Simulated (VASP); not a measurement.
# Al (P6/mmm) in VASP: notebook

Al is run at these levels: HF, PBE; tasks: single point.

Everything below comes from runs of VASP 6.6.1. Logs are shortened: lines on timing, memory, paths and dates and some standing lists are left out, and cuts for length are marked.

## 1. The cell of the first run

The structure is hexagonal, space group P6/mmm (No. 191). Conventional cell: a = 4.636 Å, b = 4.636 Å, c = 2.903 Å, α = 90.00°, β = 90.00°, γ = 120.00°. Al (site symmetry -6m2) has 5 Al at 2.68 to 2.90 Å within 3.5 Å.

This isn't the form of Al at room conditions, which is fcc.

## 2. Single point, HF

File POSCAR:

```
Al
1.0
    4.6364025826      0.0000000000      0.0000000000
   -2.3182012913      4.0152424187      0.0000000000
    0.0000000000      0.0000000000      2.9033765937
Al
2
Direct
    0.3333333333      0.6666666667      0.0000000000
    0.6666666667      0.3333333333      0.0000000000
```

File INCAR.step1:

```
SYSTEM = Al
PREC = Accurate
ENCUT = 450
EDIFF = 1E-5
ISMEAR = -1
SIGMA = 0.05
LREAL = .False.
LASPH = .True.
NELM = 300
ALGO = All
ISIF = 2
LWAVE = .True.
LCHARG = .False.
NBANDS = 10
GGA = PE
GGA_COMPAT = .False.
ISEARCH = 1
KPAR = 4
```

File INCAR.step2:

```
SYSTEM = Al
PREC = Accurate
ENCUT = 450
EDIFF = 1E-6
ISMEAR = -1
SIGMA = 0.05
LREAL = .False.
LASPH = .True.
NELM = 300
ALGO = All
ISIF = 2
LWAVE = .False.
LCHARG = .False.
GGA = PE
LHFCALC = .True.
AEXX = 1.0
ALDAC = 0.0
AGGAC = 0.0
PRECFOCK = Normal
NBANDS = 10
ISTART = 1
GGA_COMPAT = .False.
ISEARCH = 1
KPAR = 4
```

File KPOINTS:

```
regular mesh
0
Gamma
  4 4 5
  0 0 0
```

Potentials or basis: VASP PAW PBE potentials, release 64 (Al).

On the command line:

```sh
> cat potpaw_PBE.64/Al/POTCAR > POTCAR
> cp INCAR.step1 INCAR
> mpirun -np 4 vasp_std > vasp.out
> cp INCAR.step2 INCAR
> mpirun -np 4 vasp_std > vasp.out
```

OUTCAR:

```text
SYSTEM = Al
   PREC = Accurate
   ENCUT = 450
   EDIFF = 1E-6
   ISMEAR = -1
   LREAL = .False.
   LASPH = .True.
   NELM = 300
   ISIF = 2
   GGA = PE
   LHFCALC = .True.
   AEXX = 1.0
   PRECFOCK = Normal
   ISTART = 1

 ion  position               nearest neighbor table
   1  0.333  0.667  0.000-   2 2.68   2 2.68   2 2.68
   2  0.667  0.333  0.000-   1 2.68   1 2.68   1 2.68

  LATTYP: Found a hexagonal cell.
 ALAT       =     4.6364025826
 C/A-ratio  =     0.6262132207

  Lattice vectors:

 A1 = (   4.6364025826,   0.0000000000,   0.0000000000)
 A2 = (  -2.3182012913,   4.0152424187,   0.0000000000)
 A3 = (   0.0000000000,   0.0000000000,   2.9033765937)

Analysis of symmetry for initial positions (statically):
=====================================================================
 Subroutine PRICEL returns:
 Original cell was already a primitive cell.

 Routine SETGRP: Setting up the symmetry group for a
 hexagonal supercell.

 Subroutine GETGRP returns: Found 24 space group operations
 (whereof 24 operations were pure point group operations)
 out of a pool of 24 trial point group operations.

The static configuration has the point symmetry D_6h.

Analysis of symmetry for dynamics (positions and initial velocities):
=====================================================================
 Subroutine PRICEL returns:
 Original cell was already a primitive cell.

 Routine SETGRP: Setting up the symmetry group for a
 hexagonal supercell.

 Subroutine GETGRP returns: Found 24 space group operations
 (whereof 24 operations were pure point group operations)
 out of a pool of 24 trial point group operations.

The dynamic configuration has the point symmetry D_6h.

 Subroutine INISYM returns: Found 24 space group operations
 (whereof 24 operations are pure point group operations),
 and found     1 'primitive' translations

----------------------------------------------------------------------------------------

                                     Primitive cell

  volume of cell :      54.0501

  direct lattice vectors                    reciprocal lattice vectors
     4.636402583  0.000000000  0.000000000     0.215684463  0.124525483  0.000000000
    -2.318201291  4.015242419  0.000000000     0.000000000  0.249050965  0.000000000
     0.000000000  0.000000000  2.903376594     0.000000000  0.000000000  0.344426556

  length of vectors
     4.636402583  4.636402583  2.903376594     0.249050965  0.249050965  0.344426556

  position of ions in fractional coordinates (direct lattice)
     0.333333333  0.666666667  0.000000000
     0.666666667  0.333333333  0.000000000

  ion indices of the primitive-cell ions
   primitive index   ion index
                 1           1
                 2           2

----------------------------------------------------------------------------------------

 KPOINTS: regular mesh

Automatic generation of k-mesh.
 Grid dimensions read from file:
 generate k-points for:    4    4    5

 Generating k-lattice:

  Cartesian coordinates                     Fractional coordinates (reciprocal lattice)
     0.053921116  0.031131371  0.000000000     0.250000000  0.000000000  0.000000000
     0.000000000  0.062262741  0.000000000     0.000000000  0.250000000  0.000000000
     0.000000000  0.000000000  0.068885311     0.000000000  0.000000000  0.200000000

  Length of vectors
     0.062262741  0.062262741  0.068885311

  Shift w.r.t. Gamma in fractional coordinates (k-lattice)
     0.000000000  0.000000000  0.000000000

 Subroutine IBZKPT returns following result:
 ===========================================

 Found     12 irreducible k-points:

 Following reciprocal coordinates:
            Coordinates               Weight
  0.000000  0.000000  0.000000      1.000000
  0.250000  0.000000  0.000000      6.000000
  0.500000  0.000000  0.000000      3.000000
  0.250000  0.250000  0.000000      6.000000
  0.000000  0.000000  0.200000      2.000000
  0.250000  0.000000  0.200000     12.000000
  0.500000  0.000000  0.200000      6.000000
  0.250000  0.250000  0.200000     12.000000
  0.000000  0.000000  0.400000      2.000000
  0.250000  0.000000  0.400000     12.000000
  0.500000  0.000000  0.400000      6.000000
  0.250000  0.250000  0.400000     12.000000
   k-points           NKPTS =     12   k-points in BZ     NKDIM =     80   number of bands    NBANDS=     10
   number of dos      NEDOS =    301   number of ions     NIONS =      2
   total plane-waves  NPLWV =  20480
   dimension x,y,z NGX =    32 NGY =   32 NGZ =   20
   dimension x,y,z NGXF=    64 NGYF=   64 NGZF=   40
   ions per type =               2
   NGX,Y,Z   is equivalent  to a cutoff of  11.47, 11.47, 11.45 a.u.
   NGXF,Y,Z  is equivalent  to a cutoff of  22.95, 22.95, 22.90 a.u.
 SYSTEM =  Al
   PREC   = accura    normal or accurate (medium, high low for compatibility)
   ISTART =      1    job   : 0-new  1-cont  2-samecut
   ICHARG =      0    charge: 1-file 2-atom 10-const
   ISPIN  =      1    spin polarized calculation?
   LNONCOLLINEAR =      F non collinear calculations
   LSORBIT =      F    spin-orbit coupling
   LASPH  =      T    aspherical Exc in radial PAW
   ENCUT  =  450.0 eV  33.07 Ry    5.75 a.u.   8.02  8.02  5.02*2*pi/ulx,y,z
   NELM   =    300;   NELMIN=  2; NELMDL=  0     # of ELM steps
   EDIFF  = 0.1E-05   stopping-criterion for ELM
   LREAL  =      F    real-space projection
   EDIFFG = 0.1E-04   stopping-criterion for IOM
   NSW    =      0    number of steps for IOM
   IBRION =     -1    ionic relax: 0-MD 1-quasi-New 2-CG
   NFREE  =      0    steps in history (QN), initial steepest desc. (CG)
   ISIF   =      2    stress and relaxation
   ISYM   =      3    0-nonsym 1-usesym 2-fastsym
   POTIM  = 0.5000    time-step for ionic-motion
   TEBEG  =    0.0;   TEEND  =   0.0 temperature during run
   PSTRESS=    0.0 pullay stress
   NELECT =       6.0000    total number of electrons
   NUPDOWN=      -1.0000    fix difference up-down
   EMIN   =  10.00;   EMAX   =-10.00  energy-range for DOS
   EFERMI =   0.00;   METHOD = LEGACY
   ISMEAR =    -1;   SIGMA  =   0.05  broadening in eV -4-tet -1-fermi 0-gaus
   EFERMI_NEDOS =   21; number of points for ismear=-14 and -15
   IALGO  =     58    algorithm
   IMIX   =      4    mixing-type and parameters
     AMIX     =   0.40;   BMIX     =  1.00
     AMIX_MAG =   1.60;   BMIX_MAG =  1.00
  volume/ion in A,a.u.               =      27.03       182.37
  Fermi-wavevector in a.u.,A,eV,Ry     =   0.786792  1.486821  8.422569  0.619041
  Thomas-Fermi vector in A             =   1.891402
   LORBIT       =      0    0 simple, 1 ext, 2 COOP (PROOUT), +10 PAW based schemes
   GGA     = PE    functional components
   LHFCALC =     T    Hartree Fock is set to
   PRECFOCK=normal    Normal, Fast or Accurate (Low or Medium for compatibility)
   ENCUT4O =  -1.0   cutoff for four orbital integrals eV
   NKREDX  =     1    reduce k-point grid by
   NKREDY  =     1    reduce k-point grid by
   NKREDZ  =     1    reduce k-point grid by
   AEXX    =    1.0000 exact exchange contribution
   HFSCREEN=    0.0000 screening length (either q_TF or 0.3 A-1)
   HFSCREENC=   0.0000 screening length for correlation (either q_TF or 0.3 A-1)
   ENCUTFOCK=  -1.0 apply spherical cutoff to Coloumb kernel
   IVDW    =     0    specifies the selected vdW correction
   LEPSILON=     F    determine dielectric tensor
   LRPA    =     F    only Hartree local field effects (RPA)
 non-spin polarized calculation
  energy-cutoff  :      450.00
  volume of cell :       54.05
 maximum number of plane-waves:      1190
  NGX = 28; NGY = 28; NGZ = 16
   NGX = 17   NGY = 17   NGZ = 11

 number of electron       6.0000000 magnetization

 Free energy of the ion-electron system (eV)
  ---------------------------------------------------
  ext. energy  EPLUGINS =         0.00000000
  ---------------------------------------------------
  free energy    TOTEN  =       -13.49049244 eV

  energy without entropy =      -13.48203895  energy(sigma->0) =      -13.48626570

 E-fermi :   5.3681     XC(G=0):   0.0000

 val. band max:        2.5966147704   @ k =   0.2500   0.0000   0.2000
 cond. band min:       5.4253063302   @ k =   0.2500   0.2500   0.4000
 fundamental gap:      2.8286915599
 Fermi energy:         5.3680605851

 k-point     1 :       0.0000    0.0000    0.0000
  band No.  band energies     occupation
      1     -11.3590      2.00000
      2       0.2514      2.00000
      3       2.4214      2.00000
      4       2.4214      2.00000
      5      10.0188      0.00000
      6      10.0188      0.00000
      7      12.4340      0.00000
      8      16.6575      0.00000
      9      17.3536      0.00000
     10      24.5322      0.00000

 k-point     2 :       0.2500    0.0000    0.0000
  band No.  band energies     occupation
      1     -10.6208      2.00000
      2      -3.8947      2.00000
      3       1.3103      2.00000
      4       6.7081      0.00000
      5      10.6799      0.00000
      6      12.2199      0.00000
      7      15.8515      0.00000
      8      17.1862      0.00000
      9      17.8870      0.00000
     10      22.2897      0.00000

 k-point     3 :       0.5000    0.0000    0.0000
  band No.  band energies     occupation
      1      -9.1465      2.00000
      2      -6.8772      2.00000
      3       0.5433      2.00000
      4       6.2541      0.00000
      5      15.1927      0.00000
      6      15.6781      0.00000
      7      16.5831      0.00000
      8      16.8052      0.00000
      9      18.9623      0.00000
     10      20.2949      0.00000
[... 92 lines left out ...]
 k-point    11 :       0.5000    0.0000    0.4000
  band No.  band energies     occupation
      1      -5.1750      2.00000
      2      -2.6532      2.00000
      3       2.1254      2.00000
      4       7.0031      0.00000
      5       7.3266      0.00000
      6       9.7489      0.00000
      7      13.5446      0.00000
      8      14.5279      0.00000
      9      18.4281      0.00000
     10      19.3460      0.00000

 k-point    12 :       0.2500    0.2500    0.4000
  band No.  band energies     occupation
      1      -5.2538      2.00000
      2      -2.3241      2.00000
      3       2.0994      2.00000
      4       5.4253      0.49966
      5       7.3040      0.00000
      6      11.8797      0.00000
      7      13.0468      0.00000
      8      13.7536      0.00000
      9      17.7352      0.00000
     10      18.1359      0.00000

------------------------ aborting loop because EDIFF is reached ----------------------------------------

  FORCE on cell =-STRESS in cart. coord.  units (eV):
  Direction    XX          YY          ZZ          XY          YZ          ZX
  --------------------------------------------------------------------------------------
  -------------------------------------------------------------------------------------
  Total        1.3631233      1.3631233      1.0185424      0.0000000     -0.0000000      0.0000000
  in kB       40.4063336     40.4063336     30.1921061      0.0000000     -0.0000000      0.0000000
  external PRESSURE =      37.0015911 kB  Pullay stress =       0.0000000 kB

 VOLUME and BASIS-vectors are now :
 -----------------------------------------------------------------------------
  energy-cutoff  :      450.00
  volume of cell :       54.05
      direct lattice vectors                 reciprocal lattice vectors
     4.636402583  0.000000000  0.000000000     0.215684463  0.124525483  0.000000000
    -2.318201291  4.015242419  0.000000000     0.000000000  0.249050965  0.000000000
     0.000000000  0.000000000  2.903376594     0.000000000  0.000000000  0.344426556

 POSITION                                       TOTAL-FORCE (eV/Angst)
 -----------------------------------------------------------------------------------
     -0.00000      2.67683      0.00000        -0.000000      0.000000      0.000000
      2.31820      1.33841      0.00000         0.000000      0.000000     -0.000000
 -----------------------------------------------------------------------------------
    total drift:                               -0.000000     -0.000000     -0.000001

  FREE ENERGIE OF THE ION-ELECTRON SYSTEM (eV)
  ---------------------------------------------------
  free  energy   TOTEN  =       -13.4904924411 eV

  energy  without entropy=      -13.4820385712  energy(sigma->0) =      -13.48626551
```

Run time: 2.9 min. Hardware: 4 MPI ranks of Intel Xeon 6975P-C (Granite Rapids), shared host; peak memory 0.15 GiB.

What came out:

* Free energy: -13.4905 eV
* Pressure: 3.7 GPa
* Band gap on the k mesh: zero (bands 3 and 4 overlap by 4.03 eV)

Levels at points of the mesh, in eV from the Fermi level:
```tsv
k point	band 1	band 2	band 3	band 4	band 5	band 6
(0.00, 0.00, 0.00)	-16.73	-5.12	-2.95	-2.95	4.65	4.65
(0.50, 0.00, 0.00)	-14.51	-12.25	-4.82	0.89	9.82	10.31
```

Caveat: the k points lie up to 0.43 Å⁻¹ apart, too coarse for converged energies and pressures of a metal; the PAW data sets were made with another functional, which shifts forces and pressure a little.

## 3. Single point, PBE

This run uses another cell than the first one, of 22.83 Å³/atom.

File INCAR:

```
  ALGO = Normal
  EDIFF = 1E-6
  ENCUT = 500
  GGA = PE
  GGA_COMPAT = F
  ISIF = 2
  ISMEAR = -1
  LASPH = T
  LCHARG = F
  LREAL = F
  LWAVE = F
  NBANDS = 10
  NELM = 120
  PREC = Accurate
  SIGMA = 0.05
```

File KPOINTS:

```
k-points
0
Gamma
  7 7 10
```

File POSCAR:

```
Al
1.0
    4.4308952612      0.0000000000      0.0000000000
   -2.2154476306      3.8372681501      0.0000000000
    0.0000000000      0.0000000000      2.6858035974
Al
2
Direct
    0.3333300000      0.6666700000      0.0000000000
    0.6666700000      0.3333300000      0.0000000000
```

Potentials or basis: VASP PAW PBE potentials, release 64 (Al).

On the command line:

```sh
> cat potpaw_PBE.64/Al/POTCAR > POTCAR
> mpirun -np 1 vasp_std > vasp.out
```

Wall time 21 s (1 thread of Intel Xeon 8481C, shared host); peak memory 0.17 GiB.

Results (log left out):

| Item | Value |
| --- | --- |
| Free energy | -6.4764 eV |
| Pressure | 3.9 GPa |
| Band gap on the k mesh | zero (bands 3 and 4 overlap by 3.64 eV) |

Stress tensor (GPa, compression positive):
```
4.29 0.00 0.00
0.00 4.30 0.00
0.00 0.00 3.14
```

Levels at points of the mesh, in eV from the Fermi level:
| k point | band 1 | band 2 | band 3 | band 4 | band 5 | band 6 |
| --- | --- | --- | --- | --- | --- | --- |
| (0.00, 0.00, 0.00) | -9.15 | -0.90 | -0.90 | -0.26 | 2.22 | 2.22 |
| (0.00, 0.00, 0.50) | -4.50 | -3.78 | 2.57 | 2.57 | 2.94 | 5.43 |

Caveat: the cell stands under pressure.

The gap in the log of VASP goes by the Fermi energy; the results here count the filled bands.